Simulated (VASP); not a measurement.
Write the native input for VASP 6.6.1 that does the following.

| Quantity | Value |
| --- | --- |
| Task | single point |
| Functional | PBE |
| Potentials or basis | VASP PAW PBE potentials, release 64 (Y_sv, Se) |
| Cutoff | 500 eV |
| k mesh | 3 × 3 × 3 |
| Occupations | gaussian, width 0.2 eV |
| Spin | no spin polarisation |
| Dipole correction | no |
| Further INCAR settings | ALGO = Normal; EDIFF = 1e-06; NBANDS = 37 |

The structure of Y2Se lies in POSCAR:

```
Y2Se
1.0
    8.3506572467      0.0000000000      0.0000000000
    0.0000000000      8.3506572467      0.0000000000
    0.0000000000      0.0000000000      3.2558633389
Y Se
4 2
Direct
    0.1865175572      0.5000000000      0.0000000000
    0.8134824428      0.5000000000      0.0000000000
    0.5000000000      0.1865175572      0.0000000000
    0.5000000000      0.8134824428      0.0000000000
    0.0000000000      0.0000000000      0.0000000000
    0.5000000000      0.5000000000      0.0000000000
```

The cell was generated, and may not be a known phase.

The input as run:

INCAR

```
SYSTEM = Y2Se
  PREC = Accurate
  ENCUT = 500
  EDIFF = 1E-6
  ISMEAR = 0
  SIGMA = 0.2
  LREAL = .False.
  LASPH = .True.
  NELM = 120
  ALGO = Normal
  ISIF = 2
  LWAVE = .False.
  LCHARG = .False.
  GGA = PE
  NBANDS = 37
  GGA_COMPAT = .False.
```

KPOINTS

```
Automatic mesh
0
Gamma
  3 3 3
  0 0 0
```

Potentials or basis: VASP PAW PBE potentials, release 64 (Y_sv, Se).

Run with:

```console
$ cat potpaw_PBE.64/Y_sv/POTCAR potpaw_PBE.64/Se/POTCAR > POTCAR
$ mpirun -np 1 vasp_std > vasp.out
```

Results of the run:

```yaml
Pressure: 0.2 GPa
Largest_force: 0.062 eV/Å
Band_gap_on_the_k_mesh: zero (bands 28 and 29 overlap by 0.14 eV)
```

Caveat: the k points lie up to 0.64 Å⁻¹ apart.

Run time: 79 s on 1 thread of Intel Xeon 8481C (shared host), peak memory 0.31 GiB.
